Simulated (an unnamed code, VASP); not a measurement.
# One calculation of InAs, two programs

```
CELL_PARAMETERS angstrom
0.02475 3.08707 3.06233
3.08707 0.02475 3.06233
3.11182 3.11182 0.00000
ATOMIC_POSITIONS crystal
In 0.00132 0.00132 0.99868
As 0.24868 0.24868 0.25132
```

Change from the starting cell: strained cell.

Alike in both runs: functional PBE; k mesh 10 × 10 × 10; occupations gaussian, width 0.1 eV; no spin polarisation.

The unnamed code relaxed the structure, and its values are those at the end. VASP's run is a single point on that final structure, the one shown.

```csv
,VASP,unnamed code
version,VASP 6.6.1,unnamed code
potentials or method,"VASP PAW PBE potentials, release 64 (In_d, As), cutoff 500 eV","scalar-relativistic, plane waves, PAW"
valence electrons in the cell,18,28
```

The unnamed code gave:

* gap on the k mesh at the Fermi level (eV): none
* pressure (GPa): 0.7

**Question.** Estimate VASP's values.

**Answer.** gap on the k mesh at the Fermi level (eV): none; pressure (GPa): 0.8.

A gap of «none» marks a metal or a gap that the smearing closes. VASP's potentials hold 18 valence electrons a cell and the unnamed code's 28, so a difference there can come from the potentials and not from the codes. The unnamed code's warnings: stress scf threshold loose.

How long it took:

|  | unnamed code | VASP |
| --- | --- | --- |
| wall time | 6.7 s | not given |
| run on | 4 threads | 1 core |
| processor | Intel Xeon 6975P-C (Granite Rapids) | Intel Xeon 8259CL |
| launch command | `dft run input.yaml --threads 4 --pin off --max-ram 8192MiB --backend cpu --events-out ev --progress --plain --runs-dir out` | `mpirun -np 1 vasp_std > vasp.out` |

Each run was timed once on a shared host, so it is rough. The unnamed code's time covers its whole relaxation, of 4 steps. The unnamed code was a development build.
